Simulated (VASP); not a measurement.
# MnS (Fm-3m) in VASP: notebook

The runs below take MnS through single point, with PBE.

Program: VASP 6.6.1. These are calculated values, not measurements. Logs are shortened: lines on timing, memory, paths and dates and some standing lists are left out, and cuts for length are marked.

**1. The cell of the first run**

It takes space group Fm-3m (No. 225, cubic). The conventional cell has a = 5.086 Å, b = 5.086 Å, c = 5.086 Å, α = 90.00°, β = 90.00°, γ = 90.00°. Mn (site symmetry m-3m) has 6 S at 2.54 Å within 3.4 Å. Within 3.4 Å of S (site symmetry m-3m) lie 6 Mn at 2.54 Å.

**2. Single point, PBE**

INCAR reads:

```
ALGO = Normal
EDIFF = 1E-7
ENCUT = 520
GGA = PE
ISIF = 2
ISMEAR = 0
LASPH = T
LCHARG = T
LELF = T
LREAL = F
LVHAR = T
LWAVE = F
NBANDS = 16
NELM = 60
PREC = Accurate
SIGMA = 0.05
```

KPOINTS reads:

```
k-points
0
Gamma
  12 12 12
```

POSCAR reads:

```
MnS
1.0
    0.0000000000      2.5431237785      2.5431237785
    2.5431237785      0.0000000000      2.5431237785
    2.5431237785      2.5431237785      0.0000000000
Mn S
1 1
Direct
    0.0000000000      0.0000000000      0.0000000000
    0.5000000000      0.5000000000      0.5000000000
```

Potentials or basis: VASP PAW PBE potentials, release 64 (Mn_pv, S).

On the command line:

```bash
$ cat potpaw_PBE.64/Mn_pv/POTCAR potpaw_PBE.64/S/POTCAR > POTCAR
$ mpirun -np 1 vasp_std > vasp.out
```

OUTCAR:

```text
EDIFF = 1E-7
   ENCUT = 520
   GGA = PE
   ISIF = 2
   ISMEAR = 0
   LASPH = T
   LREAL = F
   NELM = 60
   PREC = Accurate

 ion  position               nearest neighbor table
   1  0.000  0.000  0.000-   2 2.54   2 2.54   2 2.54   2 2.54   2 2.54   2 2.54
   2  0.500  0.500  0.500-   1 2.54   1 2.54   1 2.54   1 2.54   1 2.54   1 2.54

  LATTYP: Found a face centered cubic cell.
 ALAT       =     5.0862475570

  Lattice vectors:

 A1 = (   0.0000000000,   2.5431237785,   2.5431237785)
 A2 = (   2.5431237785,   0.0000000000,   2.5431237785)
 A3 = (   2.5431237785,   2.5431237785,   0.0000000000)

Analysis of symmetry for initial positions (statically):
=====================================================================
 Subroutine PRICEL returns:
 Original cell was already a primitive cell.

 Routine SETGRP: Setting up the symmetry group for a
 face centered cubic supercell.

 Subroutine GETGRP returns: Found 48 space group operations
 (whereof 48 operations were pure point group operations)
 out of a pool of 48 trial point group operations.

The static configuration has the point symmetry O_h .

Analysis of symmetry for dynamics (positions and initial velocities):
=====================================================================
 Subroutine PRICEL returns:
 Original cell was already a primitive cell.

 Routine SETGRP: Setting up the symmetry group for a
 face centered cubic supercell.

 Subroutine GETGRP returns: Found 48 space group operations
 (whereof 48 operations were pure point group operations)
 out of a pool of 48 trial point group operations.

The dynamic configuration has the point symmetry O_h .

 Subroutine INISYM returns: Found 48 space group operations
 (whereof 48 operations are pure point group operations),
 and found     1 'primitive' translations

----------------------------------------------------------------------------------------

                                     Primitive cell

  volume of cell :      32.8952

  direct lattice vectors                    reciprocal lattice vectors
     0.000000000  2.543123779  2.543123779    -0.196608598  0.196608598  0.196608598
     2.543123779  0.000000000  2.543123779     0.196608598 -0.196608598  0.196608598
     2.543123779  2.543123779  0.000000000     0.196608598  0.196608598 -0.196608598

  length of vectors
     3.596520138  3.596520138  3.596520138     0.340536081  0.340536081  0.340536081

  position of ions in fractional coordinates (direct lattice)
     0.000000000  0.000000000  0.000000000
     0.500000000  0.500000000  0.500000000

  ion indices of the primitive-cell ions
   primitive index   ion index
                 1           1
                 2           2

----------------------------------------------------------------------------------------

 KPOINTS: k-points

Automatic generation of k-mesh.
 Grid dimensions read from file:
 generate k-points for:   12   12   12

 Generating k-lattice:

  Cartesian coordinates                     Fractional coordinates (reciprocal lattice)
    -0.016384050  0.016384050  0.016384050     0.083333333  0.000000000  0.000000000
     0.016384050 -0.016384050  0.016384050     0.000000000  0.083333333  0.000000000
     0.016384050  0.016384050 -0.016384050     0.000000000  0.000000000  0.083333333

  Length of vectors
     0.028378007  0.028378007  0.028378007

  Shift w.r.t. Gamma in fractional coordinates (k-lattice)
     0.000000000  0.000000000  0.000000000

 Subroutine IBZKPT returns following result:
 ===========================================

 Found     72 irreducible k-points:

 Following reciprocal coordinates:
            Coordinates               Weight
  0.000000  0.000000  0.000000      1.000000
  0.083333  0.000000  0.000000      8.000000
  0.166667  0.000000  0.000000      8.000000
  0.250000  0.000000  0.000000      8.000000
  0.333333  0.000000  0.000000      8.000000
  0.416667  0.000000  0.000000      8.000000
[... 16 lines left out ...]
  0.500000  0.166667  0.000000     24.000000
 -0.416667  0.166667  0.000000     24.000000
 [... further k-points ...]
   k-points           NKPTS =     72   k-points in BZ     NKDIM =     72   number of bands    NBANDS=     16
   number of dos      NEDOS =    301   number of ions     NIONS =      2
   total plane-waves  NPLWV =  21952
   dimension x,y,z NGX =    28 NGY =   28 NGZ =   28
   dimension x,y,z NGXF=    56 NGYF=   56 NGZF=   56
   ions per type =               1   1
   NGX,Y,Z   is equivalent  to a cutoff of  12.94, 12.94, 12.94 a.u.
   NGXF,Y,Z  is equivalent  to a cutoff of  25.89, 25.89, 25.89 a.u.
 SYSTEM =  unknown system
   PREC   = accura    normal or accurate (medium, high low for compatibility)
   ISTART =      0    job   : 0-new  1-cont  2-samecut
   ICHARG =      2    charge: 1-file 2-atom 10-const
   ISPIN  =      1    spin polarized calculation?
   LNONCOLLINEAR =      F non collinear calculations
   LSORBIT =      F    spin-orbit coupling
   LASPH  =      T    aspherical Exc in radial PAW
   ENCUT  =  520.0 eV  38.22 Ry    6.18 a.u.   6.69  6.69  6.69*2*pi/ulx,y,z
   NELM   =     60;   NELMIN=  2; NELMDL= -5     # of ELM steps
   EDIFF  = 0.1E-06   stopping-criterion for ELM
   LREAL  =      F    real-space projection
   EDIFFG = 0.1E-05   stopping-criterion for IOM
   NSW    =      0    number of steps for IOM
   IBRION =     -1    ionic relax: 0-MD 1-quasi-New 2-CG
   NFREE  =      0    steps in history (QN), initial steepest desc. (CG)
   ISIF   =      2    stress and relaxation
   ISYM   =      2    0-nonsym 1-usesym 2-fastsym
   POTIM  = 0.5000    time-step for ionic-motion
   TEBEG  =    0.0;   TEEND  =   0.0 temperature during run
   PSTRESS=    0.0 pullay stress
   NELECT =      19.0000    total number of electrons
   NUPDOWN=      -1.0000    fix difference up-down
   EMIN   =  10.00;   EMAX   =-10.00  energy-range for DOS
   EFERMI =   0.00;   METHOD = LEGACY
   ISMEAR =     0;   SIGMA  =   0.05  broadening in eV -4-tet -1-fermi 0-gaus
   EFERMI_NEDOS =   21; number of points for ismear=-14 and -15
   IALGO  =     38    algorithm
   IMIX   =      4    mixing-type and parameters
     AMIX     =   0.40;   BMIX     =  1.00
     AMIX_MAG =   1.60;   BMIX_MAG =  1.00
  volume/ion in A,a.u.               =      16.45       110.99
  Fermi-wavevector in a.u.,A,eV,Ry     =   1.363375  2.576404 25.290378  1.858790
  Thomas-Fermi vector in A             =   2.489783
   LORBIT       =      0    0 simple, 1 ext, 2 COOP (PROOUT), +10 PAW based schemes
   GGA     = PE    functional components
   LHFCALC =     F    Hartree Fock is set to
   AEXX    =    0.0000 exact exchange contribution
   IVDW    =     0    specifies the selected vdW correction
   LEPSILON=     F    determine dielectric tensor
   LRPA    =     F    only Hartree local field effects (RPA)
 non-spin polarized calculation
 Gauss-broadening in eV      SIGMA  =   0.05
  energy-cutoff  :      520.00
  volume of cell :       32.90
 maximum number of plane-waves:       911
   NGX = 13   NGY = 13   NGZ = 13

 number of electron      19.0000014 magnetization

 Free energy of the ion-electron system (eV)
  ---------------------------------------------------
  ext. energy  EPLUGINS =         0.00000000
  ---------------------------------------------------
  free energy    TOTEN  =       -12.23497898 eV

  energy without entropy =      -12.21800127  energy(sigma->0) =      -12.22649012

 E-fermi :   6.8743     XC(G=0): -11.0855

 val. band max:        6.8730163180   @ k =   0.4167   0.0000   0.0000
 cond. band min:       6.8746640648   @ k =  -0.4167   0.4167   0.0000
 fundamental gap:      0.0016477468
 Fermi energy:         6.8743329596

 k-point     1 :       0.0000    0.0000    0.0000
  band No.  band energies     occupation
      1     -40.9571      2.00000
      2     -40.9571      2.00000
      3     -40.9571      2.00000
      4      -7.8782      2.00000
      5       5.1580      2.00000
      6       5.1580      2.00000
[... 8 lines left out ...]
     15      16.5452      0.00000
     16      16.5452      0.00000

 k-point     2 :       0.0833    0.0000    0.0000
  band No.  band energies     occupation
      1     -40.9581      2.00000
      2     -40.9573      2.00000
      3     -40.9573      2.00000
      4      -7.8041      2.00000
      5       4.5028      2.00000
      6       4.7298      2.00000
[... 8 lines left out ...]
     15      16.5179      0.00000
     16      16.5179      0.00000

 k-point     3 :       0.1667    0.0000    0.0000
  band No.  band energies     occupation
      1     -40.9605      2.00000
      2     -40.9576      2.00000
      3     -40.9576      2.00000
      4      -7.5909      2.00000
      5       3.3476      2.00000
      6       4.1419      2.00000
[... 8 lines left out ...]
     15      16.1424      0.00000
     16      16.1424      0.00000

 k-point     4 :       0.2500    0.0000    0.0000
  band No.  band energies     occupation
      1     -40.9639      2.00000
      2     -40.9581      2.00000
      3     -40.9581      2.00000
      4      -7.2687      2.00000
      5       2.1452      2.00000
      6       3.6409      2.00000
[... 8 lines left out ...]
     15      15.2009      0.00000
     16      15.2009      0.00000

 k-point     5 :       0.3333    0.0000    0.0000
  band No.  band energies     occupation
      1     -40.9673      2.00000
      2     -40.9586      2.00000
      3     -40.9586      2.00000
      4      -6.8983      2.00000
      5       1.0931      2.00000
      6       3.2666      2.00000
[... 8 lines left out ...]
     15      14.2150      0.00000
     16      15.8504      0.00000

 k-point     6 :       0.4167    0.0000    0.0000
  band No.  band energies     occupation
      1     -40.9698      2.00000
      2     -40.9589      2.00000
      3     -40.9589      2.00000
      4      -6.5834      2.00000
      5       0.3528      2.00000
      6       3.0363      2.00000
[... 8 lines left out ...]
     15      13.4837      0.00000
     16      16.8255      0.00000

 k-point     7 :       0.5000    0.0000    0.0000
  band No.  band energies     occupation
      1     -40.9707      2.00000
      2     -40.9590      2.00000
      3     -40.9590      2.00000
      4      -6.4554      2.00000
      5       0.0807      2.00000
      6       2.9586      2.00000
[... 8 lines left out ...]
     15      13.2043      0.00000
     16      17.2131      0.00000

 k-point     8 :       0.0833    0.0833    0.0000
  band No.  band energies     occupation
      1     -40.9580      2.00000
      2     -40.9575      2.00000
      3     -40.9575      2.00000
      4      -7.7801      2.00000
      5       4.1767      2.00000
      6       4.8086      2.00000
[... 8 lines left out ...]
     15      16.4404      0.00000
     16      16.4404      0.00000

 k-point     9 :       0.1667    0.0833    0.0000
  band No.  band energies     occupation
      1     -40.9599      2.00000
      2     -40.9579      2.00000
      3     -40.9577      2.00000
      4      -7.6153      2.00000
      5       3.4049      2.00000
      6       4.2798      2.00000
[... 8 lines left out ...]
     15      16.0142      0.00000
     16      16.2790      0.00000
[... 172 lines left out ...]
 k-point    19 :       0.1667    0.1667    0.0000
  band No.  band energies     occupation
      1     -40.9603      2.00000
      2     -40.9584      2.00000
      3     -40.9584      2.00000
      4      -7.5064      2.00000
      5       2.9444      2.00000
      6       4.3341      2.00000
[... 8 lines left out ...]
     15      15.1476      0.00000
     16      16.3976      0.00000

 k-point    20 :       0.2500    0.1667    0.0000
  band No.  band energies     occupation
      1     -40.9625      2.00000
      2     -40.9590      2.00000
      3     -40.9589      2.00000
      4      -7.2796      2.00000
      5       2.3235      2.00000
      6       3.8711      2.00000
[... 8 lines left out ...]
     15      14.6468      0.00000
     16      16.3307      0.00000

 k-point    21 :       0.3333    0.1667    0.0000
  band No.  band energies     occupation
      1     -40.9653      2.00000
      2     -40.9595      2.00000
      3     -40.9595      2.00000
      4      -6.9736      2.00000
      5       1.6338      2.00000
      6       3.2750      2.00000
[... 8 lines left out ...]
     15      14.8434      0.00000
     16      15.9194      0.00000

 k-point    22 :       0.4167    0.1667    0.0000
  band No.  band energies     occupation
      1     -40.9678      2.00000
      2     -40.9602      2.00000
      3     -40.9598      2.00000
      4      -6.6571      2.00000
      5       0.9780      2.00000
      6       2.8397      2.00000
[... 8 lines left out ...]
     15      15.2984      0.00000
     16      15.4954      0.00000

 k-point    23 :       0.5000    0.1667    0.0000
  band No.  band energies     occupation
      1     -40.9693      2.00000
      2     -40.9609      2.00000
      3     -40.9599      2.00000
      4      -6.4303      2.00000
      5       0.5342      2.00000
      6       2.6086      2.00000
[... 8 lines left out ...]
     15      14.6901      0.00000
     16      16.1683      0.00000

 k-point    24 :      -0.4167    0.1667    0.0000
  band No.  band energies     occupation
      1     -40.9694      2.00000
      2     -40.9614      2.00000
      3     -40.9596      2.00000
      4      -6.3907      2.00000
      5       0.4573      2.00000
      6       2.5675      2.00000
[... 8 lines left out ...]
     15      14.2460      0.00000
     16      16.3437      0.00000

 [... further k-points ...]

------------------------ aborting loop because EDIFF is reached ----------------------------------------

  FORCE on cell =-STRESS in cart. coord.  units (eV):
  Direction    XX          YY          ZZ          XY          YZ          ZX
  --------------------------------------------------------------------------------------
  -------------------------------------------------------------------------------------
  Total       -4.3738772     -4.3738772     -4.3738772     -0.0000000      0.0000000      0.0000000
  in kB     -213.0319159   -213.0319159   -213.0319159     -0.0000000      0.0000000      0.0000000
  external PRESSURE =    -213.0319159 kB  Pullay stress =       0.0000000 kB

 VOLUME and BASIS-vectors are now :
 -----------------------------------------------------------------------------
  energy-cutoff  :      520.00
  volume of cell :       32.90
      direct lattice vectors                 reciprocal lattice vectors
     0.000000000  2.543123779  2.543123779    -0.196608598  0.196608598  0.196608598
     2.543123779  0.000000000  2.543123779     0.196608598 -0.196608598  0.196608598
     2.543123779  2.543123779  0.000000000     0.196608598  0.196608598 -0.196608598

 POSITION                                       TOTAL-FORCE (eV/Angst)
 -----------------------------------------------------------------------------------
      0.00000      0.00000      0.00000        -0.000000     -0.000000     -0.000000
      2.54312      2.54312      2.54312         0.000000      0.000000      0.000000
 -----------------------------------------------------------------------------------
    total drift:                               -0.000000      0.000000      0.000000

  FREE ENERGIE OF THE ION-ELECTRON SYSTEM (eV)
  ---------------------------------------------------
  free  energy   TOTEN  =       -12.2349789778 eV

  energy  without entropy=      -12.2180012684  energy(sigma->0) =      -12.22649012
```

Run time: 74 s. Hardware: 1 thread of Oxide Virtual Turin-like, shared host; peak memory 0.14 GiB.

What came out:

* Free energy: -12.2350 eV
* Pressure: -21.3 GPa
* Band gap on the k mesh: zero (an odd number of electrons rules out a gap without spin polarisation)

Caveat: the cell stands under tension; the run has no spin polarisation; semilocal functionals often make such compounds metallic where correlation or magnetic order opens a gap, which also shifts bond lengths.

**3. Single point, PBE, collinear spin, ferromagnetic start (15.63 Å³/atom)**

This run uses another cell than the first one, of 15.63 Å³/atom.

INCAR reads:

```
PREC = Accurate
ENCUT = 520
EDIFF = 1E-6
ISMEAR = 0
SIGMA = 0.05
LREAL = F
LASPH = T
NELM = 150
ALGO = Normal
ISIF = 2
LWAVE = F
LCHARG = F
ISPIN = 2
MAGMOM = 4.56 0
LORBIT = 11
LMAXMIX = 4
GGA = PE
NBANDS = 20
```

KPOINTS reads:

```
Automatic mesh
0
Gamma
  12 12 12
```

POSCAR reads:

```
MnS
1.0
    0.0000000000      2.5000273113      2.5000273113
    2.5000273113      0.0000000000      2.5000273113
    2.5000273113      2.5000273113      0.0000000000
Mn S
1 1
Direct
    0.0000000000      0.0000000000      0.0000000000
    0.5000000000      0.5000000000      0.5000000000
```

Potentials or basis: VASP PAW PBE potentials, release 64 (Mn_pv, S).

On the command line:

```bash
$ cat potpaw_PBE.64/Mn_pv/POTCAR potpaw_PBE.64/S/POTCAR > POTCAR
$ mpirun -np 1 vasp_std > vasp.out
```

Wall time 2.2 min (1 thread of Oxide Virtual Turin-like, shared host); peak memory 0.18 GiB.

The run converged. Its results:

* Free energy: -14.0662 eV
* Pressure: 3.6 GPa
* Net moment: 4.30 μB per cell
* Site moments: Mn +3.96; S +0.07 μB
* Valence electrons inside the program's atomic spheres: Mn 11.44; S 3.75

Levels at points of the mesh, in eV from the Fermi level:
Spin up:
```
           k point  band 10  band 11  band 12  band 13  band 14  band 15
(0.00, 0.00, 0.00)    -2.08    -2.08    -2.08     2.68     8.85     8.85
(0.50, 0.00, 0.00)    -2.30     0.84     0.84     2.87     5.46     5.46
(0.50, 0.50, 0.00)    -2.56    -2.56    -1.93     1.14     5.64    11.21
```
Spin down:
```
           k point  band 3  band 4  band 5  band 6  band 7  band 8  band 9  band 10  band 11  band 12
(0.00, 0.00, 0.00)  -46.36  -15.25   -1.89   -1.89   -1.89   -0.13   -0.13    -0.13    -0.02    -0.02
(0.50, 0.00, 0.00)  -46.36  -13.65   -7.29   -3.97   -3.97    1.08    1.08     1.33     3.29     3.45
(0.50, 0.50, 0.00)  -46.36  -13.48   -6.39   -3.65   -3.65   -1.48    0.50     1.37     1.37     1.56
```

Caveat: the cell stands under pressure; a cell with one magnetic atom can't hold antiferromagnetic order, which such compounds often take; semilocal functionals often make such compounds metallic where correlation or magnetic order opens a gap, which also shifts bond lengths. With open d or f shells a metallic result of PBE can be an artefact of self-interaction; +U or a hybrid may open a gap.
